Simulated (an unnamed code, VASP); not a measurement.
## One calculation of Te2Mo, two programs

Contents of INCAR:

```
PREC     = Accurate       # precision mode
ENCUT    = 520            # plane-wave cutoff, eV
EDIFF    = 1E-6           # SCF threshold, eV
ISMEAR   = 0              # smearing method
SIGMA    = 0.05           # smearing width, eV
LREAL    = F              # projectors in reciprocal space
LASPH    = T              # aspherical terms in the spheres
NELM     = 80             # most SCF steps
ALGO     = Normal         # electronic algorithm
ISIF     = 2              # what is computed and relaxed
LWAVE    = F              # write WAVECAR
LCHARG   = T              # write CHGCAR
LDIPOL   = T            
IDIPOL   = 3            
DIPOL    = 0.5 0.5 0.398
GGA      = PE             # functional
IVDW     = 12             # dispersion correction
LELF     = T              # ELF
LVHAR    = T            
LVACPOTAV= T            
NBANDS   = 35             # bands
```

Contents of KPOINTS:

```
Automatic mesh
0
Gamma
  9 9 1
```

File POSCAR:

```
Te2Mo
1.0
    3.5038817216      0.0000000000      0.0000000000
   -1.7519408608      3.0344505828      0.0000000000
    0.0000000000      0.0000000000     24.7677194079
Te Mo
4 2
Direct
    0.3333333333      0.6666666667      0.1816881048
    0.3333333333      0.6666666667      0.3284056788
    0.5000000000      1.3333333333      0.4668923898
    0.5000000000      1.3333333333      0.6136099637
    0.6666666667      0.3333333333      0.2550468918
    0.1666666667      1.6666666667      0.5402511768
```

Input for the unnamed code:

```yaml
crystal:
  lattice:
    - [3.5038817216, 0.0, 0.0]
    - [-1.7519408608, 3.0344505828, 0.0]
    - [0.0, 0.0, 24.7677194079]
  atoms:
    - { symbol: Te, position: [0.3333333333, 0.6666666667, 0.1816881048] }
    - { symbol: Mo, position: [0.6666666667, 0.3333333333, 0.2550468918] }
    - { symbol: Te, position: [0.3333333333, 0.6666666667, 0.3284056788] }
    - { symbol: Te, position: [0.5, 1.3333333333, 0.4668923898] }
    - { symbol: Mo, position: [0.1666666667, 1.6666666667, 0.5402511768] }
    - { symbol: Te, position: [0.5, 1.3333333333, 0.6136099637] }
basis:
  ecutwfc: 420
kpoints:
  mp_grid: { grid: [9, 9, 1] }
hamiltonian:
  xc: pbe
  pseudopotentials: { kind: paw, paw: { folder: soft_1 } }
  dispersion: d3bj
scf:
  occupations: { method: gaussian, width: 0.05 }
output:
  forces: true
  eigenvalues: true
efield:
  axis: 3
  dipole_correction: true
  ramp_width: 0.04
```

Alike in both runs: task single point; functional PBE; dispersion D3(BJ); k mesh 9 × 9 × 1; occupations gaussian, width 0.05 eV; no spin polarisation.

|  | VASP | unnamed code |
| --- | --- | --- |
| version | VASP 6.6.1 | unnamed code |
| potentials or method | VASP PAW PBE potentials, release 64 (Te, Mo_sv) | scalar-relativistic, plane waves, PAW |
| plane-wave cutoff (eV) | 520 | 420 |
| valence electrons in the cell | 52 | 92 |

The unnamed code gave:

```
gap on the k mesh at the Fermi level (eV) : 1.05
least direct gap on the mesh (eV)         : 1.14
rms of the force components (eV/Å)        : 0.028
```

**Question.** Which values does VASP return?

**Answer.** gap on the k mesh at the Fermi level (eV): 1.05; least direct gap on the mesh (eV): 1.14; rms of the force components (eV/Å): 0.029.

VASP's potentials hold 52 valence electrons a cell and the unnamed code's 92, so a difference there can come from the potentials and not from the codes.

Neither program's run includes spin-orbit coupling.

Cost of the runs:

|  | unnamed code | VASP |
| --- | --- | --- |
| wall time | 24 s | not given |
| run on | 1 thread | 1 core |
| processor | AMD EPYC 9R45 (Zen 5) | Intel Xeon 6975P-C (Granite Rapids) |
| launch command | `dft run input.yaml --threads 1 --pin off --max-ram 3072MiB --backend cpu --events-out ev --progress --plain --runs-dir out` | `mpirun -np 1 vasp_std > vasp.out` |

Each run was timed once on a shared host, so it is rough. A time includes anything else that the run computed. The unnamed code was a development build.
